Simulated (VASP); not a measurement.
The system is CdTe.

```
CELL_PARAMETERS angstrom
0.00000 3.28211 3.28211
3.28211 0.00000 3.28211
3.28211 3.28211 0.00000
ATOMIC_POSITIONS crystal
Cd 0.00000 0.00000 0.00000
Te 0.25000 0.25000 0.25000
```

Base run:

- Program: VASP 6.6.1
- Functional: LDA
- Potentials or basis: VASP PAW LDA potentials, release 64 (Cd, Te)
- Cutoff: 500 eV
- k mesh: 6 × 6 × 6
- Occupations: gaussian, width 0.01 eV
- Spin: no spin polarisation

Its results: band gap on the k mesh 0.43 eV; pressure -2.6 GPa.

**Question.** The run is repeated on the same cell with these changes: functional from LDA to r2SCAN; potentials or basis from VASP PAW LDA potentials, release 64 (Cd, Te) to VASP PAW PBE potentials, release 64 (Cd, Te); cutoff from 500 eV to 550 eV. What comes out?

**Answer.** Band gap on the k mesh 1.15 eV; pressure 0.0 GPa.

Caveats: spin-orbit coupling is left out, which moves the levels of the heavy elements; semilocal functionals underestimate gaps, and a narrow one can read as zero (at least some runs); the PAW data sets were made with another functional, which shifts forces and pressure a little (at least some runs).

Wall time of the runs with 2 atoms in the input: LDA single point, 18 s; r2SCAN single point, 44 s. They ran on one MPI rank of Intel Xeon 8481C. Launch command: `mpirun -np 1 vasp_std > vasp.out`. This isn't a like-for-like benchmark. The hosts were shared, so the times are rough.
